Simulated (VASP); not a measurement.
Set up this calculation in VASP 6.6.1, as the native input.

- Task: single point
- Functional: PBE
- Potentials or basis: VASP PAW PBE potentials, release 64 (Sm_3, Nb_sv), 4f in core
- Cutoff: 500 eV
- k mesh: 6 × 6 × 4
- Occupations: gaussian, width 0.1 eV
- Spin: no spin polarisation
- Dipole correction: no
- Further INCAR settings: ALGO = Normal; EDIFF = 1e-06; NBANDS = 58

The structure of SmNb lies in POSCAR:

```
SmNb
1.0
    5.4189412831      0.0000000000      0.0000000000
   -2.7094706415      4.6929408128      0.0000000000
    0.0000000000      0.0000000000      8.1670806796
Sm Nb
4 4
Direct
    0.0000000000      0.0000000000      0.0000000000
    0.0000000000      0.0000000000      0.5000000000
    0.3333333333      0.6666666667      0.2500000000
    0.6666666667      0.3333333333      0.7500000000
    0.3333333333      0.6666666667      0.6022718094
    0.6666666667      0.3333333333      0.1022718094
    0.6666666667      0.3333333333      0.3977281906
    0.3333333333      0.6666666667      0.8977281906
```

The cell was generated, and may not be a known phase.

The input as run:

INCAR

```
  ALGO = Normal
  EDIFF = 1E-6
  ENCUT = 500
  GGA = PE
  GGA_COMPAT = False
  ISIF = 2
  ISMEAR = 0
  LASPH = True
  LCHARG = False
  LMAXMIX = 6
  LREAL = False
  LWAVE = False
  NBANDS = 58
  NELM = 200
  PREC = Accurate
  SIGMA = 0.1
```

KPOINTS

```
k-points
0
Gamma
  6 6 4
```

Potentials or basis: VASP PAW PBE potentials, release 64 (Sm_3, Nb_sv), 4f in core.

Launch:

```console
$ cat potpaw_PBE.64/Sm_3/POTCAR potpaw_PBE.64/Nb_sv/POTCAR > POTCAR
$ mpirun -np 1 vasp_std > vasp.out
```

Results of the run:

The pressure is 0.2 GPa. The largest force is 0.004 eV/Å. The band gap on the k mesh is zero (bands 48 and 49 overlap by 0.57 eV).

Caveat: spin-orbit coupling is left out, which moves the levels of the heavy elements; the 4f electrons are frozen in the core, so they carry no moment and show no levels.

Wall time 2.1 min on 1 thread of Intel(R) Xeon(R) 6975P-C (Granite Rapids), with other jobs on the host, peak memory 0.39 GiB.
